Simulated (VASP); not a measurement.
Here is a VASP 6.6.1 calculation.

The input INCAR:

```
SYSTEM = Li3ZrN2
PREC = Accurate
ENCUT = 750
EDIFF = 1E-6
ISMEAR = 0
SIGMA = 0.15
LREAL = .FALSE.
LASPH = .TRUE.
NELM = 120
ALGO = Normal
ISIF = 2
LWAVE = .FALSE.
LCHARG = .FALSE.
GGA = PE
NBANDS = 24
GGA_COMPAT = .FALSE.
```

File KPOINTS:

```
regular mesh
0
G
  4 4 3
  0 0 0
```

POSCAR

```
Li3ZrN2
1.0
    2.4406042373     -5.3907351709      0.0000000000
    2.4406042373      5.3907351709      0.0000000000
    0.0000000000      0.0000000000      3.0902314074
Li Zr N
3 1 2
Direct
    0.5000000000      0.5000000000      0.5000000000
    0.2649400546      0.7350599454      0.0000000000
    0.7350599454      0.2649400546      0.0000000000
    0.0000000000      0.0000000000      0.0000000000
    0.1373270041      0.8626729959      0.5000000000
    0.8626729959      0.1373270041      0.5000000000
```

Potentials or basis: VASP PAW PBE potentials, release 64 (Li_sv, Zr_sv, N).

Command:

```console
$ cat potpaw_PBE.64/Li_sv/POTCAR potpaw_PBE.64/Zr_sv/POTCAR potpaw_PBE.64/N/POTCAR > POTCAR
$ mpirun -np 1 vasp_std > vasp.out
```

Q: Estimate the band gap on the k mesh.

A: Zero (an odd number of electrons rules out a gap without spin polarisation).

Q: Predict the pressure.

A: 0.3 GPa.

Forces in eV/Å, atoms in the order of the input:
```
Li   0.000  0.000  0.000
Li   0.000  0.006  0.000
Li   0.000 -0.006  0.000
Zr   0.000  0.000  0.000
N    0.000 -0.058  0.000
N    0.000  0.058  0.000
```

Caveat: the k points lie up to 0.68 Å⁻¹ apart, too coarse for converged energies and pressures of a metal.

The PBE single point behind this (6 atoms in its input) needed 93 s of wall time on one MPI rank of Intel Xeon 8481C. The host was shared, so the time is rough.
